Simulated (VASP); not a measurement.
# Ni (Pm-3m) in VASP: a series of runs

Ni is run at these levels: revPBE; tasks: single point.

Everything below comes from runs of VASP 6.6.1. Logs are shortened: lines on timing, memory, paths and dates and some standing lists are left out, and cuts for length are marked.

**1. The cell of the first run**

Symmetry: Pm-3m, No. 221, cubic system. Conventional cell: a = 2.247 Å, b = 2.247 Å, c = 2.247 Å, α = 90.00°, β = 90.00°, γ = 90.00°. Ni (site symmetry m-3m) has 6 Ni at 2.25 Å within 3.0 Å.

**2. Single point, revPBE (volume scaled by 0.88)**

INCAR

```
SYSTEM = Ni
ALGO     = Normal         ! electronic algorithm
EDIFF    = 1E-7           ! SCF threshold, eV
ENCUT    = 520            ! plane-wave cutoff, eV
GGA      = RE             ! functional
ISIF     = 2              ! what is computed and relaxed
ISMEAR   = -1             ! smearing method
LASPH    = .True.         ! aspherical terms in the spheres
LCHARG   = .False.        ! write CHGCAR
LREAL    = .False.        ! projectors in reciprocal space
LWAVE    = .False.        ! write WAVECAR
NBANDS   = 11             ! bands
NELM     = 80             ! most SCF steps
PREC     = Accurate       ! precision mode
SIGMA    = 0.1            ! smearing width, eV
```

KPOINTS

```
k-points
0
Gamma
  15 15 15
  0 0 0
```

POSCAR

```
Ni
1.0
    2.2468877504      0.0000000000      0.0000000000
    0.0000000000      2.2468877504      0.0000000000
    0.0000000000      0.0000000000      2.2468877504
Ni
1
Direct
    0.0000000000      0.0000000000      0.0000000000
```

Potentials or basis: VASP PAW PBE potentials, release 64 (Ni).

Launch:

```sh
$ cat potpaw_PBE.64/Ni/POTCAR > POTCAR
$ mpirun -np 1 vasp_std > vasp.out
```

OUTCAR:

```text
SYSTEM = Ni
   EDIFF = 1E-7
   ENCUT = 520
   GGA = RE
   ISIF = 2
   ISMEAR = -1
   LASPH = .True.
   LREAL = .False.
   NELM = 80
   PREC = Accurate

 ion  position               nearest neighbor table
   1  0.000  0.000  0.000-

  LATTYP: Found a simple cubic cell.
 ALAT       =     2.2468877504

  Lattice vectors:

 A1 = (   2.2468877504,   0.0000000000,   0.0000000000)
 A2 = (   0.0000000000,   2.2468877504,   0.0000000000)
 A3 = (   0.0000000000,   0.0000000000,   2.2468877504)

Analysis of symmetry for initial positions (statically):
=====================================================================
 Subroutine PRICEL returns:
 Original cell was already a primitive cell.

 Routine SETGRP: Setting up the symmetry group for a
 simple cubic supercell.

 Subroutine GETGRP returns: Found 48 space group operations
 (whereof 48 operations were pure point group operations)
 out of a pool of 48 trial point group operations.

The static configuration has the point symmetry O_h .

Analysis of symmetry for dynamics (positions and initial velocities):
=====================================================================
 Subroutine PRICEL returns:
 Original cell was already a primitive cell.

 Routine SETGRP: Setting up the symmetry group for a
 simple cubic supercell.

 Subroutine GETGRP returns: Found 48 space group operations
 (whereof 48 operations were pure point group operations)
 out of a pool of 48 trial point group operations.

The dynamic configuration has the point symmetry O_h .

 Subroutine INISYM returns: Found 48 space group operations
 (whereof 48 operations are pure point group operations),
 and found     1 'primitive' translations

----------------------------------------------------------------------------------------

                                     Primitive cell

  volume of cell :      11.3434

  direct lattice vectors                    reciprocal lattice vectors
     2.246887750  0.000000000  0.000000000     0.445060061  0.000000000  0.000000000
     0.000000000  2.246887750  0.000000000     0.000000000  0.445060061  0.000000000
     0.000000000  0.000000000  2.246887750     0.000000000  0.000000000  0.445060061

  length of vectors
     2.246887750  2.246887750  2.246887750     0.445060061  0.445060061  0.445060061

  position of ions in fractional coordinates (direct lattice)
     0.000000000  0.000000000  0.000000000

  ion indices of the primitive-cell ions
   primitive index   ion index
                 1           1

----------------------------------------------------------------------------------------

 KPOINTS: k-points

Automatic generation of k-mesh.
 Grid dimensions read from file:
 generate k-points for:   15   15   15

 Generating k-lattice:

  Cartesian coordinates                     Fractional coordinates (reciprocal lattice)
     0.029670671  0.000000000  0.000000000     0.066666667  0.000000000  0.000000000
     0.000000000  0.029670671  0.000000000     0.000000000  0.066666667  0.000000000
     0.000000000  0.000000000  0.029670671     0.000000000  0.000000000  0.066666667

  Length of vectors
     0.029670671  0.029670671  0.029670671

  Shift w.r.t. Gamma in fractional coordinates (k-lattice)
     0.000000000  0.000000000  0.000000000

 Subroutine IBZKPT returns following result:
 ===========================================

 Found    120 irreducible k-points:

 Following reciprocal coordinates:
            Coordinates               Weight
  0.000000  0.000000  0.000000      1.000000
  0.066667  0.000000  0.000000      6.000000
  0.133333  0.000000  0.000000      6.000000
  0.200000  0.000000  0.000000      6.000000
  0.266667  0.000000  0.000000      6.000000
  0.333333  0.000000  0.000000      6.000000
[... 16 lines left out ...]
  0.266667  0.200000  0.000000     24.000000
  0.333333  0.200000  0.000000     24.000000
 [... further k-points ...]
   k-points           NKPTS =    120   k-points in BZ     NKDIM =    120   number of bands    NBANDS=     11
   number of dos      NEDOS =    301   number of ions     NIONS =      1
   total plane-waves  NPLWV =   5832
   dimension x,y,z NGX =    18 NGY =   18 NGZ =   18
   dimension x,y,z NGXF=    36 NGYF=   36 NGZF=   36
   ions per type =               1
   NGX,Y,Z   is equivalent  to a cutoff of  13.32, 13.32, 13.32 a.u.
   NGXF,Y,Z  is equivalent  to a cutoff of  26.64, 26.64, 26.64 a.u.
 SYSTEM =  Ni
   PREC   = accura    normal or accurate (medium, high low for compatibility)
   ISTART =      0    job   : 0-new  1-cont  2-samecut
   ICHARG =      2    charge: 1-file 2-atom 10-const
   ISPIN  =      1    spin polarized calculation?
   LNONCOLLINEAR =      F non collinear calculations
   LSORBIT =      F    spin-orbit coupling
   LASPH  =      T    aspherical Exc in radial PAW
   ENCUT  =  520.0 eV  38.22 Ry    6.18 a.u.   4.18  4.18  4.18*2*pi/ulx,y,z
   NELM   =     80;   NELMIN=  2; NELMDL= -5     # of ELM steps
   EDIFF  = 0.1E-06   stopping-criterion for ELM
   LREAL  =      F    real-space projection
   EDIFFG = 0.1E-05   stopping-criterion for IOM
   NSW    =      0    number of steps for IOM
   IBRION =     -1    ionic relax: 0-MD 1-quasi-New 2-CG
   NFREE  =      0    steps in history (QN), initial steepest desc. (CG)
   ISIF   =      2    stress and relaxation
   ISYM   =      2    0-nonsym 1-usesym 2-fastsym
   POTIM  = 0.5000    time-step for ionic-motion
   TEBEG  =    0.0;   TEEND  =   0.0 temperature during run
   PSTRESS=    0.0 pullay stress
   NELECT =      10.0000    total number of electrons
   NUPDOWN=      -1.0000    fix difference up-down
   EMIN   =  10.00;   EMAX   =-10.00  energy-range for DOS
   EFERMI =   0.00;   METHOD = LEGACY
   ISMEAR =    -1;   SIGMA  =   0.10  broadening in eV -4-tet -1-fermi 0-gaus
   EFERMI_NEDOS =   21; number of points for ismear=-14 and -15
   IALGO  =     38    algorithm
   IMIX   =      4    mixing-type and parameters
     AMIX     =   0.40;   BMIX     =  1.00
     AMIX_MAG =   1.60;   BMIX_MAG =  1.00
  volume/ion in A,a.u.               =      11.34        76.55
  Fermi-wavevector in a.u.,A,eV,Ry     =   1.569737  2.966372 33.525749  2.464073
  Thomas-Fermi vector in A             =   2.671574
   LORBIT       =      0    0 simple, 1 ext, 2 COOP (PROOUT), +10 PAW based schemes
   GGA     = RE    functional components
   LHFCALC =     F    Hartree Fock is set to
   AEXX    =    0.0000 exact exchange contribution
   IVDW    =     0    specifies the selected vdW correction
   LEPSILON=     F    determine dielectric tensor
   LRPA    =     F    only Hartree local field effects (RPA)
 non-spin polarized calculation
  energy-cutoff  :      520.00
  volume of cell :       11.34
 maximum number of plane-waves:       313
 NGX is ok and might be reduce to    18
   NGX =  9   NGY =  9   NGZ =  9

 number of electron      10.0000000 magnetization

 number of electron       9.9999995 magnetization

 Free energy of the ion-electron system (eV)
  ---------------------------------------------------
  ext. energy  EPLUGINS =         0.00000000
  ---------------------------------------------------
  free energy    TOTEN  =        -4.30716512 eV

  energy without entropy =       -4.23894737  energy(sigma->0) =       -4.27305624

 E-fermi :   8.8890     XC(G=0): -12.8195

 val. band max:        8.8844554025   @ k =   0.2000   0.0667   0.0667
 cond. band min:       8.8915609891   @ k =   0.4000   0.1333   0.0667
 fundamental gap:      0.0071055867
 Fermi energy:         8.8889753770

 k-point     1 :       0.0000    0.0000    0.0000
  band No.  band energies     occupation
      1       0.2907      2.00000
      2       5.1071      2.00000
      3       5.1071      2.00000
      4       8.9577      0.66916
      5       8.9577      0.66916
      6       8.9577      0.66915
      7      29.7146      0.00000
      8      29.7146      0.00000
      9      29.7146      0.00000
     10      33.7618      0.00000
     11      33.7618      0.00000

 k-point     2 :       0.0667    0.0000    0.0000
  band No.  band energies     occupation
      1       0.4328      2.00000
      2       5.1284      2.00000
      3       5.1753      2.00000
      4       8.8993      0.94833
      5       8.8993      0.94832
      6       8.9624      0.64859
      7      27.8876      0.00000
      8      29.9103      0.00000
      9      29.9103      0.00000
     10      33.7794      0.00000
     11      35.0491      0.00000

 k-point     3 :       0.1333    0.0000    0.0000
  band No.  band energies     occupation
      1       0.8505      2.00000
      2       5.1888      2.00000
      3       5.3733      2.00000
      4       8.7371      1.64068
      5       8.7371      1.64068
      6       8.9756      0.59222
      7      24.9316      0.00000
      8      30.4850      0.00000
      9      30.4850      0.00000
     10      33.8321      0.00000
     11      36.1062      0.00000

 k-point     4 :       0.2000    0.0000    0.0000
  band No.  band energies     occupation
      1       1.5166      2.00000
      2       5.2788      2.00000
      3       5.6832      2.00000
      4       8.5055      1.95770
      5       8.5055      1.95770
      6       8.9950      0.51448
      7      21.9832      0.00000
      8      31.4055      0.00000
      9      31.4055      0.00000
     10      33.9191      0.00000
     11      36.5340      0.00000

 k-point     5 :       0.2667    0.0000    0.0000
  band No.  band energies     occupation
      1       2.3771      2.00000
      2       5.3838      2.00000
      3       6.0804      2.00000
      4       8.2495      1.99667
      5       8.2495      1.99667
      6       9.0174      0.43361
      7      19.2325      0.00000
      8      32.6278      0.00000
      9      32.6278      0.00000
     10      34.0367      0.00000
     11      36.7872      0.00000
[... 211 lines left out ...]
 k-point    21 :       0.4667    0.1333    0.0000
  band No.  band energies     occupation
      1       5.1137      2.00000
      2       5.9030      2.00000
      3       6.2843      2.00000
      4       7.7801      1.99997
      5       8.8738      1.07579
      6       9.2744      0.04150
      7      13.6020      0.00000
      8      30.8556      0.00000
      9      33.6007      0.00000
     10      36.3312      0.00000
     11      38.2297      0.00000

 k-point    22 :       0.2000    0.2000    0.0000
  band No.  band energies     occupation
      1       2.6483      2.00000
      2       5.6144      2.00000
      3       6.1218      2.00000
      4       8.0969      1.99927
      5       8.5119      1.95497
      6       8.6148      1.87892
      7      22.3191      0.00000
      8      24.1977      0.00000
      9      33.0397      0.00000
     10      35.5614      0.00000
     11      39.7017      0.00000

 k-point    23 :       0.2667    0.2000    0.0000
  band No.  band energies     occupation
      1       3.3974      2.00000
      2       5.7278      2.00000
      3       6.4708      2.00000
      4       8.0114      1.99969
      5       8.3081      1.99402
      6       8.6074      1.88699
      7      20.1198      0.00000
      8      24.5202      0.00000
      9      34.2255      0.00000
     10      35.8734      0.00000
     11      37.2085      0.00000

 k-point    24 :       0.3333    0.2000    0.0000
  band No.  band energies     occupation
      1       4.1763      2.00000
      2       5.8039      2.00000
      3       6.6617      2.00000
      4       8.0867      1.99934
      5       8.3306      1.99251
      6       8.6347      1.85416
      7      17.6448      0.00000
      8      25.5650      0.00000
      9      34.6820      0.00000
     10      35.6661      0.00000
     11      36.3839      0.00000

 [... further k-points ...]
[... 5 lines left out ...]
  --------------------------------------------------------------------------------------
  -------------------------------------------------------------------------------------
  Total        1.6248064      1.6248064      1.6248064      0.0000000      0.0000000      0.0000000
  in kB      229.4922790    229.4922790    229.4922790      0.0000000      0.0000000      0.0000000
  external PRESSURE =     229.4922790 kB  Pullay stress =       0.0000000 kB

 VOLUME and BASIS-vectors are now :
 -----------------------------------------------------------------------------
  energy-cutoff  :      520.00
  volume of cell :       11.34
      direct lattice vectors                 reciprocal lattice vectors
     2.246887750  0.000000000  0.000000000     0.445060061  0.000000000  0.000000000
     0.000000000  2.246887750  0.000000000     0.000000000  0.445060061  0.000000000
     0.000000000  0.000000000  2.246887750     0.000000000  0.000000000  0.445060061

 POSITION                                       TOTAL-FORCE (eV/Angst)
 -----------------------------------------------------------------------------------
      0.00000      0.00000      0.00000         0.000000      0.000000      0.000000
 -----------------------------------------------------------------------------------
    total drift:                                0.000000      0.000000      0.000000

  FREE ENERGIE OF THE ION-ELECTRON SYSTEM (eV)
  ---------------------------------------------------
  free  energy   TOTEN  =        -4.3071651176 eV

  energy  without entropy=       -4.2389473681  energy(sigma->0) =       -4.27305624
```

It took 11 s on 1 thread of Intel Xeon Platinum 8259CL at 2.50GHz (Skylake/Cascade Lake), shared host; peak memory 0.12 GiB.

Results:

```yaml
Free_energy: -4.3072 eV
Pressure: 22.9 GPa
Band_gap_on_the_k_mesh: zero (band 5 reaches 9.77 eV, above the bottom of band 6 at 8.41 eV)
```

Caveat: the cell differs from its parent crystal (volume scaled by 0.88); the PAW data sets were made with another functional, which shifts forces and pressure a little; the run has no spin polarisation. Spin polarisation is off, so any magnetic state and its effect on volume and gap are missing.

**3. Single point, revPBE**

This run uses another cell than the first one, of 12.89 Å³/atom, 1.136 times its volume.

INCAR

```
SYSTEM = Ni
ALGO     = Normal         ! electronic algorithm
EDIFF    = 1E-6           ! SCF threshold, eV
ENCUT    = 520            ! plane-wave cutoff, eV
GGA      = RE             ! functional
ISIF     = 2              ! what is computed and relaxed
ISMEAR   = -1             ! smearing method
LASPH    = .TRUE.         ! aspherical terms in the spheres
LCHARG   = .FALSE.        ! write CHGCAR
LREAL    = .FALSE.        ! projectors in reciprocal space
LWAVE    = .FALSE.        ! write WAVECAR
NBANDS   = 11             ! bands
NELM     = 60             ! most SCF steps
PREC     = Accurate       ! precision mode
SIGMA    = 0.1            ! smearing width, eV
```

KPOINTS

```
k-points
0
G
  22 22 22
  0 0 0
```

POSCAR

```
Ni
1.0
    2.3446992932      0.0000000000      0.0000000000
    0.0000000000      2.3446992932      0.0000000000
    0.0000000000      0.0000000000      2.3446992932
Ni
1
Direct
    0.0000000000      0.0000000000      0.0000000000
```

Potentials or basis: VASP PAW PBE potentials, release 64 (Ni).

Launch:

```sh
$ cat potpaw_PBE.64/Ni/POTCAR > POTCAR
$ mpirun -np 1 vasp_std > vasp.out
```

Wall time 29 s (1 thread of Intel Xeon Platinum 8259CL at 2.50GHz (Skylake/Cascade Lake), shared host); peak memory 0.16 GiB.

It converged, with:

* Free energy: -4.4038 eV
* Pressure: 0.0 GPa
* Band gap on the k mesh: zero (band 5 reaches 8.00 eV, above the bottom of band 6 at 6.80 eV)

Levels at points of the mesh, in eV from the Fermi level:
```tsv
k point	band 3	band 4	band 5	band 6	band 7	band 8
(0.00, 0.00, 0.00)	-3.17	0.04	0.04	0.04	19.27	19.27
(0.50, 0.00, 0.00)	-0.97	-0.97	-0.91	0.13	3.75	24.27
(0.50, 0.50, 0.00)	-0.77	-0.77	0.72	5.23	5.23	11.17
(0.50, 0.50, 0.50)	-2.82	0.78	0.78	11.70	11.70	11.70
```

Caveat: the PAW data sets were made with another functional, which shifts forces and pressure a little; the run has no spin polarisation. Spin polarisation is off, so any magnetic state and its effect on volume and gap are missing.
